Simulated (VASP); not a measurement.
# Ti3C2 (C2/c) in VASP: single point with PBEsol

Aim: the single point of Ti3C2 with PBEsol.

Everything below comes from runs of VASP 6.6.1. Logs are shortened: lines on timing, memory, paths and dates and some standing lists are left out, and cuts for length are marked.

### 1 The cell of the first run

It takes space group C2/c (No. 15, monoclinic). Conventional cell: a = 3.042 Å, b = 5.269 Å, c = 15.036 Å, α = 90.00°, β = 94.75°, γ = 90.00°. Within 2.7 Å of Ti (site symmetry 1) lie 3 C at 2.04 to 2.07 Å. Ti (site symmetry -1) has 6 C at 2.17 to 2.19 Å and 12 Ti at 2.93 to 3.04 Å within 3.1 Å. C (site symmetry 1) has 6 Ti at 2.04 to 2.19 Å within 2.7 Å.

### 2 Single point, PBEsol (shear of c along a, cell held: +12.0 %, then relaxed in part)

INCAR

```
PREC = Accurate ; ENCUT = 800
EDIFF = 1E-6 ; ISMEAR = 0
SIGMA = 0.1 ; LREAL = F
LASPH = T ; NELM = 120
ALGO = Normal ; ISIF = 2
LWAVE = F ; LCHARG = T
GGA = PS ; LVHAR = T
NBANDS = 55 ; GGA_COMPAT = F
KPAR = 8
```

KPOINTS

```
Automatic mesh
0
Gamma
  12 12 4
```

POSCAR

```
Ti3C2
1.0
    3.0420899207      0.0000000000      0.0000000000
   -1.5210449603      2.6345271519      0.0000000000
    1.7981579275      0.0000000000     14.9846493960
Ti C
6 4
Direct
    0.4346141779      0.6663029349      0.8423840504
    0.7683112430      0.3336970651      0.3423840504
    0.5653858221      0.3336970651      0.1576159496
    0.2316887570      0.6663029349      0.6576159496
    0.0000000000      0.0000000000      0.0000000000
    0.0000000000      0.0000000000      0.5000000000
    0.7212027367      0.3338886965      0.9137596107
    0.3873140402      0.6661113035      0.4137596107
    0.6126859598      0.3338886965      0.5862403893
    0.2787972633      0.6661113035      0.0862403893
```

Potentials or basis: VASP PAW PBE potentials, release 64 (Ti_sv, C).

Launch:

```
$ cat potpaw_PBE.64/Ti_sv/POTCAR potpaw_PBE.64/C/POTCAR > POTCAR
$ mpirun -np 8 vasp_std > vasp.out
```

OUTCAR:

```text
PREC = Accurate
   ENCUT = 800
   EDIFF = 1E-6
   ISMEAR = 0
   LREAL = F
   LASPH = T
   NELM = 120
   ISIF = 2
   GGA = PS

 ion  position               nearest neighbor table
   1  0.435  0.666  0.842-   7 2.04   7 2.06   7 2.07
   2  0.768  0.334  0.342-   8 2.04   8 2.06   8 2.07
   3  0.565  0.334  0.158-  10 2.04  10 2.06  10 2.07
   4  0.232  0.666  0.658-   9 2.04   9 2.06   9 2.07
   5  0.000  0.000  0.000-   7 2.17  10 2.17  10 2.18   7 2.18   7 2.19  10 2.19
   6  0.000  0.000  0.500-   9 2.17   8 2.17   9 2.18   8 2.18   8 2.19   9 2.19
   7  0.721  0.334  0.914-   1 2.04   1 2.06   1 2.07   5 2.17   5 2.18   5 2.19
   8  0.387  0.666  0.414-   2 2.04   2 2.06   2 2.07   6 2.17   6 2.18   6 2.19
   9  0.613  0.334  0.586-   4 2.04   4 2.06   4 2.07   6 2.17   6 2.18   6 2.19
  10  0.279  0.666  0.086-   3 2.04   3 2.06   3 2.07   5 2.17   5 2.18   5 2.19

  LATTYP: Found a base centered monoclinic cell.
 ALAT       =     3.0420899207
 B/A-ratio  =     1.7320508076
 C/A-ratio  =     4.9427179580
 COS(beta)  =    -0.0827291879

  Lattice vectors:

 A1 = (   1.5210449603,  -2.6345271519,   0.0000000000)
 A2 = (   1.5210449604,   2.6345271519,   0.0000000000)
 A3 = (  -1.2439319932,   0.0000000000,  14.9846493960)

Analysis of symmetry for initial positions (statically):
=====================================================================
 Subroutine PRICEL returns:
 Original cell was already a primitive cell.

 Routine SETGRP: Setting up the symmetry group for a
 base centered monoclinic supercell.

 Subroutine GETGRP returns: Found  4 space group operations
 (whereof  2 operations were pure point group operations)
 out of a pool of  4 trial point group operations.

The static configuration has the point symmetry S_2 .
 The point group associated with its full space group is C_2h.

Analysis of symmetry for dynamics (positions and initial velocities):
=====================================================================
 Subroutine PRICEL returns:
 Original cell was already a primitive cell.

 Routine SETGRP: Setting up the symmetry group for a
 base centered monoclinic supercell.

 Subroutine GETGRP returns: Found  4 space group operations
 (whereof  2 operations were pure point group operations)
 out of a pool of  4 trial point group operations.

The dynamic configuration has the point symmetry S_2 .
 The point group associated with its full space group is C_2h.

[... 121 lines left out ...]
   ISYM   =      2    0-nonsym 1-usesym 2-fastsym
   POTIM  = 0.5000    time-step for ionic-motion
   TEBEG  =    0.0;   TEEND  =   0.0 temperature during run
   PSTRESS=    0.0 pullay stress
   NELECT =      88.0000    total number of electrons
   NUPDOWN=      -1.0000    fix difference up-down
   EMIN   =  10.00;   EMAX   =-10.00  energy-range for DOS
   EFERMI =   0.00;   METHOD = LEGACY
   ISMEAR =     0;   SIGMA  =   0.10  broadening in eV -4-tet -1-fermi 0-gaus
   EFERMI_NEDOS =   21; number of points for ismear=-14 and -15
   IALGO  =     38    algorithm
   IMIX   =      4    mixing-type and parameters
     AMIX     =   0.40;   BMIX     =  1.00
     AMIX_MAG =   1.60;   BMIX_MAG =  1.00
  volume/ion in A,a.u.               =      12.01        81.04
  Fermi-wavevector in a.u.,A,eV,Ry     =   1.475917  2.789079 29.637995  2.178331
  Thomas-Fermi vector in A             =   2.590508
   LORBIT       =      0    0 simple, 1 ext, 2 COOP (PROOUT), +10 PAW based schemes
   GGA     = PS    functional components
   LHFCALC =     F    Hartree Fock is set to
   AEXX    =    0.0000 exact exchange contribution
   IVDW    =     0    specifies the selected vdW correction
   LEPSILON=     F    determine dielectric tensor
   LRPA    =     F    only Hartree local field effects (RPA)
 non-spin polarized calculation
 Gauss-broadening in eV      SIGMA  =   0.10
  energy-cutoff  :      800.00
  volume of cell :      120.09
 maximum number of plane-waves:      6206
   NGX = 13   NGY = 13   NGZ = 69

 number of electron      88.0000006 magnetization

 Free energy of the ion-electron system (eV)
  ---------------------------------------------------
  ext. energy  EPLUGINS =         0.00000000
  ---------------------------------------------------
  free energy    TOTEN  =       -96.39629752 eV

  energy without entropy =      -96.37275847  energy(sigma->0) =      -96.38452799

 E-fermi :   8.6608     XC(G=0): -12.2055

 val. band max:        8.6581547375   @ k =   0.5000   0.1667   0.5000
 cond. band min:       8.6626664690   @ k =  -0.2500   0.4167   0.2500
 fundamental gap:      0.0045117315
 Fermi energy:         8.6607609831

 k-point     1 :       0.0000    0.0000    0.0000
  band No.  band energies     occupation
      1     -47.8712      2.00000
      2     -47.8603      2.00000
      3     -47.8509      2.00000
      4     -47.8385      2.00000
      5     -47.6934      2.00000
      6     -47.6918      2.00000
[... 1381 lines left out ...]
     54      11.6130      0.00000
     55      11.6833      0.00000

 [... further k-points ...]

------------------------ aborting loop because EDIFF is reached ----------------------------------------

  FORCE on cell =-STRESS in cart. coord.  units (eV):
  Direction    XX          YY          ZZ          XY          YZ          ZX
  --------------------------------------------------------------------------------------
  -------------------------------------------------------------------------------------
  Total        1.4991322     -0.4983676     -2.8050037     -0.0000000      0.0000000      1.3741519
  in kB       19.9999639     -6.6487358    -37.4216311     -0.0000000      0.0000000     18.3325977
  external PRESSURE =      -8.0234677 kB  Pullay stress =       0.0000000 kB

 VOLUME and BASIS-vectors are now :
 -----------------------------------------------------------------------------
  energy-cutoff  :      800.00
  volume of cell :      120.09
      direct lattice vectors                 reciprocal lattice vectors
     3.042089921  0.000000000  0.000000000     0.328721381  0.189787378 -0.039446566
    -1.521044960  2.634527152  0.000000000     0.000000000  0.379574756  0.000000000
     1.798157927  0.000000000 14.984649396     0.000000000  0.000000000  0.066734961

 POSITION                                       TOTAL-FORCE (eV/Angst)
 -----------------------------------------------------------------------------------
      1.82340      1.75539     12.62283        -0.001553      0.000558     -0.022405
      2.44536      0.87913      5.13050        -0.001553     -0.000558     -0.022405
      1.49580      0.87913      2.36182         0.001553     -0.000558      0.022405
      0.87384      1.75539      9.85414         0.001553      0.000558      0.022405
      0.00000      0.00000      0.00000        -0.000000     -0.000000      0.000000
      0.89908      0.00000      7.49232        -0.000000     -0.000000      0.000000
      3.32919      0.87964     13.69237        -0.000320     -0.000627      0.004136
      0.90906      1.75489      6.20004        -0.000320      0.000627      0.004136
      2.41014      0.87964      8.78461         0.000320     -0.000627     -0.004136
     -0.00999      1.75489      1.29228         0.000320      0.000627     -0.004136
 -----------------------------------------------------------------------------------
    total drift:                               -0.000000     -0.000000      0.000000

  FREE ENERGIE OF THE ION-ELECTRON SYSTEM (eV)
  ---------------------------------------------------
  free  energy   TOTEN  =       -96.3962975171 eV

  energy  without entropy=      -96.3727584696  energy(sigma->0) =      -96.38452799
```

Wall time 6.2 min (8 MPI ranks of Intel Xeon Platinum 8488C (Sapphire Rapids), shared host); peak memory 1.4 GiB.

What came out:

| Quantity | Value |
| --- | --- |
| Free energy | -96.3963 eV |
| Pressure | -0.8 GPa |
| Largest force | 0.022 eV/Å |
| Band gap on the k mesh | zero (bands 44 and 45 overlap by 0.64 eV) |

Forces in eV/Å, atoms in the order of the input:
```
Ti  -0.002  0.001 -0.022
Ti  -0.002 -0.001 -0.022
Ti   0.002 -0.001  0.022
Ti   0.002  0.001  0.022
Ti   0.000  0.000  0.000
Ti   0.000  0.000  0.000
C    0.000 -0.001  0.004
C    0.000  0.001  0.004
C    0.000 -0.001 -0.004
C    0.000  0.001 -0.004
```

Stress tensor (GPa, compression positive):
```
 2.00  0.00  1.83
 0.00 -0.66  0.00
 1.83  0.00 -3.74
```

Caveat: the cell differs from its parent crystal (shear of c along a, cell held: +12.0 %, then relaxed in part); the stress differs along the axes, from -4 to 2 GPa; the PAW data sets were made with another functional, which shifts forces and pressure a little.
